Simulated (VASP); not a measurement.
# Ti (Pm-3m) in VASP: a series of runs

Ti is run at these levels: PBE; tasks: electric field gradients.

Program: VASP 6.6.1. These are calculated values, not measurements. Logs are shortened: lines on timing, memory, paths and dates and some standing lists are left out, and cuts for length are marked.

### Step 1. The cell of the first run

The structure is cubic, space group Pm-3m (No. 221). Conventional cell: a = 2.662 Å, b = 2.662 Å, c = 2.662 Å, α = 90.00°, β = 90.00°, γ = 90.00°. Within 3.5 Å of Ti (site symmetry m-3m) lie 6 Ti at 2.66 Å.

### Step 2. Electric field gradients, PBE (volume scaled by 1.025)

Input file INCAR:

```
SYSTEM = Ti
PREC = Accurate
ENCUT = 520
EDIFF = 1E-8
ISMEAR = -1
SIGMA = 0.05
LREAL = .False.
LASPH = .True.
NELM = 100
ALGO = Normal
ISIF = 2
LWAVE = .False.
LCHARG = .False.
GGA = PE
LEFG = .True.
NBANDS = 12
```

Input file KPOINTS:

```
Automatic mesh
0
Gamma
  15 15 15
  0 0 0
```

Input file POSCAR:

```
Ti
1.0
    2.6622834320      0.0000000000      0.0000000000
    0.0000000000      2.6622834320      0.0000000000
    0.0000000000      0.0000000000      2.6622834320
Ti
1
Direct
    0.0000000000      0.0000000000      0.0000000000
```

Potentials or basis: VASP PAW PBE potentials, release 64 (Ti_sv).

Command:

```bash
> cat potpaw_PBE.64/Ti_sv/POTCAR > POTCAR
> mpirun -np 1 vasp_std > vasp.out
```

OUTCAR:

```text
SYSTEM = Ti
   PREC = Accurate
   ENCUT = 520
   EDIFF = 1E-8
   ISMEAR = -1
   LREAL = .False.
   LASPH = .True.
   NELM = 100
   ISIF = 2
   GGA = PE

 ion  position               nearest neighbor table
   1  0.000  0.000  0.000-

  LATTYP: Found a simple cubic cell.
 ALAT       =     2.6622834320

  Lattice vectors:

 A1 = (   2.6622834320,   0.0000000000,   0.0000000000)
 A2 = (   0.0000000000,   2.6622834320,   0.0000000000)
 A3 = (   0.0000000000,   0.0000000000,   2.6622834320)

Analysis of symmetry for initial positions (statically):
=====================================================================
 Subroutine PRICEL returns:
 Original cell was already a primitive cell.

 Routine SETGRP: Setting up the symmetry group for a
 simple cubic supercell.

 Subroutine GETGRP returns: Found 48 space group operations
 (whereof 48 operations were pure point group operations)
 out of a pool of 48 trial point group operations.

The static configuration has the point symmetry O_h .

Analysis of symmetry for dynamics (positions and initial velocities):
=====================================================================
 Subroutine PRICEL returns:
 Original cell was already a primitive cell.

 Routine SETGRP: Setting up the symmetry group for a
 simple cubic supercell.

 Subroutine GETGRP returns: Found 48 space group operations
 (whereof 48 operations were pure point group operations)
 out of a pool of 48 trial point group operations.

The dynamic configuration has the point symmetry O_h .

 Subroutine INISYM returns: Found 48 space group operations
 (whereof 48 operations are pure point group operations),
 and found     1 'primitive' translations

----------------------------------------------------------------------------------------

                                     Primitive cell

  volume of cell :      18.8696

  direct lattice vectors                    reciprocal lattice vectors
     2.662283432  0.000000000  0.000000000     0.375617407  0.000000000  0.000000000
     0.000000000  2.662283432  0.000000000     0.000000000  0.375617407  0.000000000
     0.000000000  0.000000000  2.662283432     0.000000000  0.000000000  0.375617407

  length of vectors
     2.662283432  2.662283432  2.662283432     0.375617407  0.375617407  0.375617407

  position of ions in fractional coordinates (direct lattice)
     0.000000000  0.000000000  0.000000000

  ion indices of the primitive-cell ions
   primitive index   ion index
                 1           1

----------------------------------------------------------------------------------------

 KPOINTS: Automatic mesh

Automatic generation of k-mesh.
 Grid dimensions read from file:
 generate k-points for:   15   15   15

 Generating k-lattice:

  Cartesian coordinates                     Fractional coordinates (reciprocal lattice)
     0.025041160  0.000000000  0.000000000     0.066666667  0.000000000  0.000000000
     0.000000000  0.025041160  0.000000000     0.000000000  0.066666667  0.000000000
     0.000000000  0.000000000  0.025041160     0.000000000  0.000000000  0.066666667

  Length of vectors
     0.025041160  0.025041160  0.025041160

  Shift w.r.t. Gamma in fractional coordinates (k-lattice)
     0.000000000  0.000000000  0.000000000

 Subroutine IBZKPT returns following result:
 ===========================================

 Found    120 irreducible k-points:

 Following reciprocal coordinates:
            Coordinates               Weight
  0.000000  0.000000  0.000000      1.000000
  0.066667  0.000000  0.000000      6.000000
  0.133333  0.000000  0.000000      6.000000
  0.200000  0.000000  0.000000      6.000000
  0.266667  0.000000  0.000000      6.000000
  0.333333  0.000000  0.000000      6.000000
[... 16 lines left out ...]
  0.266667  0.200000  0.000000     24.000000
  0.333333  0.200000  0.000000     24.000000
 [... further k-points ...]
   k-points           NKPTS =    120   k-points in BZ     NKDIM =    120   number of bands    NBANDS=     12
   number of dos      NEDOS =    301   number of ions     NIONS =      1
   total plane-waves  NPLWV =   8000
   dimension x,y,z NGX =    20 NGY =   20 NGZ =   20
   dimension x,y,z NGXF=    40 NGYF=   40 NGZF=   40
   ions per type =               1
   NGX,Y,Z   is equivalent  to a cutoff of  12.49, 12.49, 12.49 a.u.
   NGXF,Y,Z  is equivalent  to a cutoff of  24.98, 24.98, 24.98 a.u.
 SYSTEM =  Ti
   PREC   = accura    normal or accurate (medium, high low for compatibility)
   ISTART =      0    job   : 0-new  1-cont  2-samecut
   ICHARG =      2    charge: 1-file 2-atom 10-const
   ISPIN  =      1    spin polarized calculation?
   LNONCOLLINEAR =      F non collinear calculations
   LSORBIT =      F    spin-orbit coupling
   LASPH  =      T    aspherical Exc in radial PAW
   ENCUT  =  520.0 eV  38.22 Ry    6.18 a.u.   4.95  4.95  4.95*2*pi/ulx,y,z
   NELM   =    100;   NELMIN=  2; NELMDL= -5     # of ELM steps
   EDIFF  = 0.1E-07   stopping-criterion for ELM
   LREAL  =      F    real-space projection
   EDIFFG = 0.1E-06   stopping-criterion for IOM
   NSW    =      0    number of steps for IOM
   IBRION =     -1    ionic relax: 0-MD 1-quasi-New 2-CG
   NFREE  =      0    steps in history (QN), initial steepest desc. (CG)
   ISIF   =      2    stress and relaxation
   ISYM   =      2    0-nonsym 1-usesym 2-fastsym
   POTIM  = 0.5000    time-step for ionic-motion
   TEBEG  =    0.0;   TEEND  =   0.0 temperature during run
   PSTRESS=    0.0 pullay stress
   NELECT =      12.0000    total number of electrons
   NUPDOWN=      -1.0000    fix difference up-down
   EMIN   =  10.00;   EMAX   =-10.00  energy-range for DOS
   EFERMI =   0.00;   METHOD = LEGACY
   ISMEAR =    -1;   SIGMA  =   0.05  broadening in eV -4-tet -1-fermi 0-gaus
   EFERMI_NEDOS =   21; number of points for ismear=-14 and -15
   IALGO  =     38    algorithm
   IMIX   =      4    mixing-type and parameters
     AMIX     =   0.40;   BMIX     =  1.00
     AMIX_MAG =   1.60;   BMIX_MAG =  1.00
  volume/ion in A,a.u.               =      18.87       127.34
  Fermi-wavevector in a.u.,A,eV,Ry     =   1.407822  2.660397 26.966225  1.981962
  Thomas-Fermi vector in A             =   2.530042
   LORBIT       =      0    0 simple, 1 ext, 2 COOP (PROOUT), +10 PAW based schemes
   GGA     = PE    functional components
   LHFCALC =     F    Hartree Fock is set to
   AEXX    =    0.0000 exact exchange contribution
   IVDW    =     0    specifies the selected vdW correction
   LEPSILON=     F    determine dielectric tensor
   LRPA    =     F    only Hartree local field effects (RPA)
 non-spin polarized calculation
  energy-cutoff  :      520.00
  volume of cell :       18.87
 maximum number of plane-waves:       519
 NGX is ok and might be reduce to    20
   NGX =  9   NGY =  9   NGZ =  9

 number of electron      11.9999995 magnetization

 Free energy of the ion-electron system (eV)
  ---------------------------------------------------
  ext. energy  EPLUGINS =         0.00000000
  ---------------------------------------------------
  free energy    TOTEN  =        -7.00511681 eV

  energy without entropy =       -6.98395082  energy(sigma->0) =       -6.99453382

 E-fermi :   7.2716     XC(G=0): -11.0067

 val. band max:        7.2704566635   @ k =   0.4667   0.4667   0.2667
 cond. band min:       7.2940375210   @ k =   0.4667   0.4667   0.0667
 fundamental gap:      0.0235808575
 Fermi energy:         7.2716423216

 k-point     1 :       0.0000    0.0000    0.0000
  band No.  band energies     occupation
      1     -49.3121      2.00000
      2     -25.1333      2.00000
      3     -25.1333      2.00000
      4     -25.1333      2.00000
      5       1.6335      2.00000
      6       6.0538      2.00000
      7       6.0539      2.00000
      8      11.0825      0.00000
      9      11.0825      0.00000
     10      11.0825      0.00000
     11      22.6971      0.00000
     12      22.6971      0.00000

 k-point     2 :       0.0667    0.0000    0.0000
  band No.  band energies     occupation
      1     -49.3073      2.00000
      2     -25.1693      2.00000
      3     -25.1302      2.00000
      4     -25.1302      2.00000
      5       1.7463      2.00000
      6       6.0812      2.00000
      7       6.1328      2.00000
      8      10.9890      0.00000
      9      10.9890      0.00000
     10      11.0894      0.00000
     11      21.7908      0.00000
     12      22.8784      0.00000

 k-point     3 :       0.1333    0.0000    0.0000
  band No.  band energies     occupation
      1     -49.2936      2.00000
      2     -25.2702      2.00000
      3     -25.1216      2.00000
      4     -25.1216      2.00000
      5       2.0744      2.00000
      6       6.1596      2.00000
      7       6.3565      2.00000
      8      10.7355      0.00000
      9      10.7356      0.00000
     10      11.1089      0.00000
     11      20.0710      0.00000
     12      23.3964      0.00000

 k-point     4 :       0.2000    0.0000    0.0000
  band No.  band energies     occupation
      1     -49.2734      2.00000
      2     -25.4169      2.00000
      3     -25.1089      2.00000
      4     -25.1089      2.00000
      5       2.5895      2.00000
      6       6.2781      2.00000
      7       6.6809      1.99999
      8      10.3870      0.00000
      9      10.3870      0.00000
     10      11.1378      0.00000
     11      18.3131      0.00000
     12      24.1882      0.00000

 k-point     5 :       0.2667    0.0000    0.0000
  band No.  band energies     occupation
      1     -49.2501      2.00000
      2     -25.5826      2.00000
      3     -25.0943      2.00000
      4     -25.0943      2.00000
      5       3.2497      2.00000
      6       6.4189      2.00000
      7       7.0220      1.98653
      8      10.0167      0.00000
      9      10.0167      0.00000
     10      11.1712      0.00000
     11      16.7531      0.00000
     12      25.1838      0.00000
[... 228 lines left out ...]
      1     -49.1826      2.00000
      2     -25.9041      2.00000
      3     -25.1917      2.00000
      4     -25.0522      2.00000
      5       5.7190      2.00000
      6       6.5833      2.00000
      7       7.0852      1.95307
      8       9.3785      0.00000
      9       9.8379      0.00000
     10      10.9537      0.00000
     11      14.3063      0.00000
     12      23.1856      0.00000

 k-point    22 :       0.2000    0.2000    0.0000
  band No.  band energies     occupation
      1     -49.2353      2.00000
      2     -25.3984      2.00000
      3     -25.3748      2.00000
      4     -25.0850      2.00000
      5       3.4576      2.00000
      6       6.6379      1.99999
      7       7.2179      1.49084
      8       9.6405      0.00000
      9      10.3845      0.00000
     10      10.5775      0.00000
     11      18.8299      0.00000
     12      19.8529      0.00000

 k-point    23 :       0.2667    0.2000    0.0000
  band No.  band energies     occupation
      1     -49.2123      2.00000
      2     -25.5498      2.00000
      3     -25.3675      2.00000
      4     -25.0707      2.00000
      5       4.0300      2.00000
      6       6.7465      1.99995
      7       7.5757      0.00456
      8       9.3977      0.00000
      9      10.1051      0.00000
     10      10.5587      0.00000
     11      17.4763      0.00000
     12      20.2039      0.00000

 k-point    24 :       0.3333    0.2000    0.0000
  band No.  band energies     occupation
      1     -49.1901      2.00000
      2     -25.7020      2.00000
      3     -25.3506      2.00000
      4     -25.0569      2.00000
      5       4.6576      2.00000
      6       6.7859      1.99988
      7       7.7233      0.00024
      8       9.5072      0.00000
      9       9.8008      0.00000
     10      10.5992      0.00000
     11      16.0719      0.00000
     12      20.8897      0.00000

 [... further k-points ...]
[... 5 lines left out ...]
  --------------------------------------------------------------------------------------
  -------------------------------------------------------------------------------------
  Total       -0.2240597     -0.2240597     -0.2240597      0.0000000      0.0000000     -0.0000000
  in kB      -19.0244252    -19.0244252    -19.0244252      0.0000000      0.0000000     -0.0000000
  external PRESSURE =     -19.0244252 kB  Pullay stress =       0.0000000 kB

 VOLUME and BASIS-vectors are now :
 -----------------------------------------------------------------------------
  energy-cutoff  :      520.00
  volume of cell :       18.87
      direct lattice vectors                 reciprocal lattice vectors
     2.662283432  0.000000000  0.000000000     0.375617407  0.000000000  0.000000000
     0.000000000  2.662283432  0.000000000     0.000000000  0.375617407  0.000000000
     0.000000000  0.000000000  2.662283432     0.000000000  0.000000000  0.375617407

 POSITION                                       TOTAL-FORCE (eV/Angst)
 -----------------------------------------------------------------------------------
      0.00000      0.00000      0.00000         0.000000      0.000000      0.000000
 -----------------------------------------------------------------------------------
    total drift:                                0.000000      0.000000      0.000000

  FREE ENERGIE OF THE ION-ELECTRON SYSTEM (eV)
  ---------------------------------------------------
  free  energy   TOTEN  =        -7.0051168133 eV

  energy  without entropy=       -6.9839508232  energy(sigma->0) =       -6.99453382

 Electric field gradients (V/A^2)
---------------------------------------------------------------------
 ion       V_xx      V_yy      V_zz      V_xy      V_xz      V_yz
---------------------------------------------------------------------
   1      -0.000    -0.000     0.000    -0.000    -0.000    -0.000
---------------------------------------------------------------------

 Electric field gradients after diagonalization (V/A^2)
 (convention: |V_zz| > |V_xx| > |V_yy|)
----------------------------------------------------------------------
 ion       V_xx      V_yy      V_zz     asymmetry (V_yy - V_xx)/ V_zz
----------------------------------------------------------------------
   1      -0.000    -0.000     0.000       0.003
----------------------------------------------------------------------

           NMR quadrupolar parameters

 Cq : quadrupolar parameter    Cq=e*Q*V_zz/h
 eta: asymmetry parameters     (V_yy - V_xx)/ V_zz
 Q  : nuclear electric quadrupole moment in mb (millibarn)
----------------------------------------------------------------------
 ion       Cq(MHz)       eta       Q (mb)
----------------------------------------------------------------------
   1       0.000       0.003       1.000
----------------------------------------------------------------------
```

Wall time 10 s (1 thread of Intel Xeon 6975P-C (Granite Rapids), shared host); peak memory 0.13 GiB.

What came out:

```
Free energy            : -7.0051 eV
Pressure               : -1.9 GPa
Band gap on the k mesh : zero (band 6 reaches 7.91 eV, above the bottom of band 7 at 6.05 eV)
```

Caveat: without QUAD_EFG the Cq values of the log hold for a quadrupole moment of 1 mb, not for the nuclei.

### Step 3. Electric field gradients, PBE (volume scaled by 1.05)

Input file INCAR:

```
SYSTEM = Ti
ALGO = Normal ; EDIFF = 1E-8
ENCUT = 520 ; GGA = PE
ISIF = 2 ; ISMEAR = -1
LASPH = .TRUE. ; LCHARG = .FALSE.
LEFG = .TRUE. ; LREAL = .FALSE.
LWAVE = .FALSE. ; NBANDS = 12
NELM = 100 ; PREC = Accurate
SIGMA = 0.05
```

Input file KPOINTS:

```
k-points
0
G
  15 15 15
  0 0 0
```

Input file POSCAR:

```
Ti
1.0
    2.6837543869      0.0000000000      0.0000000000
    0.0000000000      2.6837543869      0.0000000000
    0.0000000000      0.0000000000      2.6837543869
Ti
1
Direct
    0.0000000000      0.0000000000      0.0000000000
```

Potentials or basis: VASP PAW PBE potentials, release 64 (Ti_sv).

Command:

```bash
> cat potpaw_PBE.64/Ti_sv/POTCAR > POTCAR
> mpirun -np 1 vasp_std > vasp.out
```

OUTCAR:

```text
SYSTEM = Ti
   EDIFF = 1E-8
   ENCUT = 520
   GGA = PE
   ISIF = 2
   ISMEAR = -1
   LASPH = .TRUE.
   LREAL = .FALSE.
   NELM = 100
   PREC = Accurate

 ion  position               nearest neighbor table
   1  0.000  0.000  0.000-

  LATTYP: Found a simple cubic cell.
 ALAT       =     2.6837543869

  Lattice vectors:

 A1 = (   2.6837543869,   0.0000000000,   0.0000000000)
 A2 = (   0.0000000000,   2.6837543869,   0.0000000000)
 A3 = (   0.0000000000,   0.0000000000,   2.6837543869)

[... 564 lines left out ...]
    total drift:                               -0.000000      0.000000      0.000000

  FREE ENERGIE OF THE ION-ELECTRON SYSTEM (eV)
  ---------------------------------------------------
  free  energy   TOTEN  =        -6.9974525874 eV

  energy  without entropy=       -6.9762051085  energy(sigma->0) =       -6.98682885

 Electric field gradients (V/A^2)
---------------------------------------------------------------------
 ion       V_xx      V_yy      V_zz      V_xy      V_xz      V_yz
---------------------------------------------------------------------
   1      -0.000     0.000    -0.000    -0.000    -0.000    -0.000
---------------------------------------------------------------------

 Electric field gradients after diagonalization (V/A^2)
 (convention: |V_zz| > |V_xx| > |V_yy|)
----------------------------------------------------------------------
 ion       V_xx      V_yy      V_zz     asymmetry (V_yy - V_xx)/ V_zz
----------------------------------------------------------------------
   1      -0.000     0.000    -0.000      -0.753
----------------------------------------------------------------------

           NMR quadrupolar parameters

 Cq : quadrupolar parameter    Cq=e*Q*V_zz/h
 eta: asymmetry parameters     (V_yy - V_xx)/ V_zz
 Q  : nuclear electric quadrupole moment in mb (millibarn)
----------------------------------------------------------------------
 ion       Cq(MHz)       eta       Q (mb)
----------------------------------------------------------------------
   1      -0.000      -0.753       1.000
----------------------------------------------------------------------
```

OSZICAR:

```text
N       E                     dE             d eps       ncg     rms          rms(c)
DAV:   1     0.908251145851E+02    0.90825E+02   -0.65602E+03  2880   0.118E+03
DAV:   2    -0.309529507907E+01   -0.93920E+02   -0.91249E+02  2940   0.299E+02
DAV:   3    -0.760573854083E+01   -0.45104E+01   -0.43857E+01  3948   0.670E+01
DAV:   4    -0.771703662931E+01   -0.11130E+00   -0.10987E+00  3284   0.921E+00
DAV:   5    -0.771981628320E+01   -0.27797E-02   -0.27790E-02  3568   0.129E+00    0.714E+00
DAV:   6    -0.697781625846E+01    0.74200E+00   -0.19619E+00  3092   0.183E+01    0.199E+00
DAV:   7    -0.698438666932E+01   -0.65704E-02   -0.51567E-02  3464   0.214E+00    0.122E+00
DAV:   8    -0.699722328845E+01   -0.12837E-01   -0.32407E-02  3152   0.191E+00    0.974E-02
DAV:   9    -0.699750207666E+01   -0.27879E-03   -0.21262E-03  3600   0.419E-01    0.707E-02
DAV:  10    -0.699747601932E+01    0.26057E-04   -0.15892E-04  3084   0.127E-01    0.187E-02
DAV:  11    -0.699745177813E+01    0.24241E-04   -0.15778E-05  3628   0.572E-02    0.836E-03
DAV:  12    -0.699745265961E+01   -0.88148E-06   -0.25529E-06  3384   0.164E-02    0.245E-03
DAV:  13    -0.699745268649E+01   -0.26874E-07   -0.99229E-08  3236   0.420E-03    0.133E-03
DAV:  14    -0.699745259154E+01    0.94943E-07   -0.25080E-08  3172   0.160E-03    0.968E-05
DAV:  15    -0.699745258736E+01    0.41794E-08   -0.98110E-10  1620   0.270E-04
   1 F= -.69974526E+01 E0= -.69868288E+01  d E =-.212475E-01
```

Wall time 9.8 s (1 thread of Intel Xeon 6975P-C (Granite Rapids), shared host); peak memory 0.13 GiB.

What came out:

| Property | Result |
| --- | --- |
| Free energy | -6.9975 eV |
| Pressure | -3.5 GPa |
| Band gap on the k mesh | zero (band 6 reaches 7.67 eV, above the bottom of band 7 at 5.86 eV) |

Caveat: without QUAD_EFG the Cq values of the log hold for a quadrupole moment of 1 mb, not for the nuclei.
